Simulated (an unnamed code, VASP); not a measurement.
Pd2PtS3 in VASP and in the unnamed code

File INCAR:

```
SYSTEM = Pd2PtS3
PREC = Accurate
ENCUT = 600
EDIFF = 1E-6
ISMEAR = 0
SIGMA = 0.1
LREAL = .False.
LASPH = .True.
NELM = 80
ALGO = Normal
ISIF = 3
LWAVE = .False.
LCHARG = .False.
GGA = PE
IBRION = 2
NSW = 90
EDIFFG = -0.04
```

KPOINTS

```
Automatic mesh
0
Gamma
  6 6 6
  0 0 0
```

Contents of POSCAR:

```
Pd2PtS3
1.0
   -2.3995244245      2.3995244245      4.6227802688
    2.3995244245     -2.3995244245      4.6227802688
    2.3995244245      2.3995244245     -4.6227802688
Pd Pt S
2 1 3
Direct
    0.7500000000      0.2500000000      0.5000000000
    0.2500000000      0.7500000000      0.5000000000
    0.5000000000      0.5000000000      0.0000000000
    0.5000000000      0.0000000000      0.5000000000
    0.0000000000      0.5000000000      0.5000000000
    0.0000000000      0.0000000000      0.0000000000
```

Input for the unnamed code:

```yaml
crystal:
  lattice:
    - [-2.3995244245, 2.3995244245, 4.6227802688]
    - [2.3995244245, -2.3995244245, 4.6227802688]
    - [2.3995244245, 2.3995244245, -4.6227802688]
  atoms:
    - { symbol: Pd, position: [0.75, 0.25, 0.5] }
    - { symbol: Pd, position: [0.25, 0.75, 0.5] }
    - { symbol: Pt, position: [0.5, 0.5, 0.0] }
    - { symbol: S, position: [0.5, 0.0, 0.5] }
    - { symbol: S, position: [0.0, 0.5, 0.5] }
    - { symbol: S, position: [0.0, 0.0, 0.0] }
basis:
  ecutwfc: 420
kpoints:
  mp_grid: { grid: [6, 6, 6] }
hamiltonian:
  xc: pbe
scf:
  occupations: { method: gaussian, width: 0.1 }
  lower_state_search: "off"
output:
  forces: true
  stress: true
  eigenvalues: true
relax:
  adjacent_minimum: "off"
  f_tol: 0.04
  max_steps: 70
  cell: { stress_tol: 0.4 }
```

Alike in both runs: task relaxation of cell and atoms; functional PBE; k mesh 6 × 6 × 6; occupations gaussian, width 0.1 eV; no spin polarisation.

```csv
,VASP,unnamed code
version,VASP 6.6.1,unnamed code
potentials or method,"VASP PAW PBE potentials, release 64 (Pd, Pt, S)","scalar-relativistic, plane waves, PAW"
plane-wave cutoff (eV),600,420
valence electrons in the cell,48,72
```

|  | VASP | unnamed code | unnamed code less VASP |
| --- | --- | --- | --- |
| gap on the k mesh at the Fermi level, each at its own relaxed structure (eV) | none | none | - |
| relaxed volume (Å³/atom) | 17.74 | 17.74 | 0.000 |
| relaxed length of the cell vector where the two differ most in proportion (Å) | 5.735 | 5.735 | 0.0000 |

A gap of «none» marks a metal or a gap that the smearing closes. VASP's potentials hold 48 valence electrons a cell and the unnamed code's 72, so a difference there can come from the potentials and not from the codes.

Spin-orbit coupling is off throughout. Noted on VASP's run: the relaxation stopped at its first step, so nothing moved.

Time and hardware:

- unnamed code: 18 s of wall time on 1 thread of an Arm Neoverse V2, started by `dft run input.yaml --threads 1 --pin off --max-ram 2560MiB --backend cpu --events-out ev --progress --plain --runs-dir out`.

Each time is that of a single run on a shared host, so it is rough. The unnamed code's time covers its whole relaxation, of 2 steps. The unnamed code was a development build.
